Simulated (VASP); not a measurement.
Runs of VASP 6.6.1 on Br. The structure is that of space group Fd-3m (No. 227), or close to it. The cells are those of the table. 

| task | cell | k mesh for the DOS | occupations for the DOS | gap on the mesh (eV) | pressure (GPa) |
| --- | --- | --- | --- | --- | --- |
| electric field gradients | a = 4.952 Å, angles 60.0°, 2 atoms | - | - | none | 0.0 |
| electric field gradients | a = 4.910 Å, angles 60.0°, 2 atoms | - | - | none | 0.4 |
| electric field gradients | a = 5.033 Å, angles 60.0°, 2 atoms | - | - | none | (a) |
| single point | a = 4.910 Å, angles 60.0°, 2 atoms | - | - | none | 0.4 |

Alike in all rows: level PBE; potentials or basis VASP PAW PBE potentials, release 64 (Br); no spin polarisation; k mesh 14 × 14 × 14; cutoff (eV) 520; smearing fermi-dirac 0.05 eV.

**Question.** Estimate the missing entries.

**Answer.** (a) -0.6.

A k mesh can miss the band edges, and the runs leave out spin-orbit coupling on Br.

A gap of «none» marks levels without a gap at the run's occupations.

Timing: 4 timed runs behind this (inputs of 2 atoms) took 50 s to 3.3 min of wall time each, on one MPI rank of Intel Xeon 6975P-C or Intel Xeon Platinum 8559C (Emerald Rapids). For example: PBE single point, 50 s. Launch command: `mpirun -np 1 vasp_std > vasp.out`. The hosts were shared with other jobs.
